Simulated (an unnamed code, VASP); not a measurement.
**Ir in VASP and in the unnamed code**

```
CELL_PARAMETERS angstrom
0.00000 1.90609 1.90609
1.90609 0.00000 1.90609
1.90609 1.90609 0.00000
ATOMIC_POSITIONS crystal
Ir 0.00000 0.00000 0.00000
```

Alike in both runs: task single point; functional LDA; k mesh 7 × 7 × 7; occupations fermi-dirac, width 0.1 eV; no spin polarisation.

|  | VASP | unnamed code |
| --- | --- | --- |
| version | VASP 6.6.1 | unnamed code |
| potentials or method | VASP PAW LDA potentials, release 64 (Ir), cutoff 520 eV | plane waves (420 eV) with PAW, scalar-relativistic |
| valence electrons in the cell | 9 | 17 |

|  | VASP | unnamed code | unnamed code less VASP |
| --- | --- | --- | --- |
| pressure (GPa) | 1.1 | -1.5 | -2.60 |

LDA's correlation is that of Perdew and Zunger in VASP and of Perdew and Wang (1992) in the unnamed code. VASP's potentials hold 9 valence electrons a cell and the unnamed code's 17, so a difference there can come from the potentials and not from the codes.

The k mesh is coarse, so the values compare programs but aren't converged. Spin-orbit coupling is off throughout.

Cost of the runs:

- unnamed code: 0.31 s of wall time on 2 threads of an Arm Neoverse V2, started by `dft run input.yaml --threads 2 --pin off --max-ram 5120MiB --backend cpu --events-out ev --progress --plain --runs-dir out`.

Each time is that of a single run on a shared host, so it is rough. A time includes anything else that the run computed. The unnamed code was a development build.
